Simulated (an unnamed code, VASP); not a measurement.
# ZrSi3O8: VASP beside the unnamed code

```xyz
12
Lattice="3.4697 0.0000 0.0000 0.0000 5.8137 0.0000 0.0000 0.0000 5.7463" Properties=species:S:1:pos:R:3 pbc="T T T"
Si    1.7349    1.4684    3.2071
Si    1.7349    4.3453    3.2071
Si    0.0000    2.9068   -0.4534
Zr    0.0000    0.0000   -0.1264
O     1.7349    0.0000    2.2448
O     0.0000    1.7126    0.6676
O     0.0000    1.5445    3.7750
O     1.7349    0.0000    4.5763
O     1.7349    2.9068    2.3810
O     0.0000    4.1010    0.6676
O     0.0000    4.2692    3.7750
O     1.7349    2.9068    4.8098
```

Alike in both runs: task single point; functional PBE; k mesh 8 × 4 × 4; occupations fermi-dirac, width 0.02 eV; no spin polarisation.

|  | VASP | unnamed code |
| --- | --- | --- |
| version | VASP 6.6.1 | unnamed code |
| potentials or method | VASP PAW PBE potentials, release 64 (Si, Zr_sv, O) | plane waves, PAW |
| plane-wave cutoff (eV) | 520 | 420 |
| valence electrons in the cell | 72 | 72 |

The unnamed code gave:

- gap on the k mesh at the Fermi level (eV): 3.73
- pressure (GPa): 6.9
- rms of the force components (eV/Å): 0.147

Problem. Which values does VASP return?

Solution. gap on the k mesh at the Fermi level (eV): 3.70; pressure (GPa): 7.3; rms of the force components (eV/Å): 0.163.

Time and hardware:

|  | VASP | unnamed code |
| --- | --- | --- |
| wall time | not given | 7.8 s |
| run on | 1 core | 2 threads |
| processor | Intel Xeon Platinum 8259CL (Skylake/Cascade Lake) | AMD EPYC 7R13 (Zen 3) |
| GPUs | none | 1 NVIDIA H100 GPU |
| launch command | `mpirun -np 1 vasp_std > vasp.out` | not recorded |

Each time is that of a single run on a host shared with other jobs, which can slow it. A time includes anything else that the run computed. The unnamed code was a development build. These times show the scale of the cost.
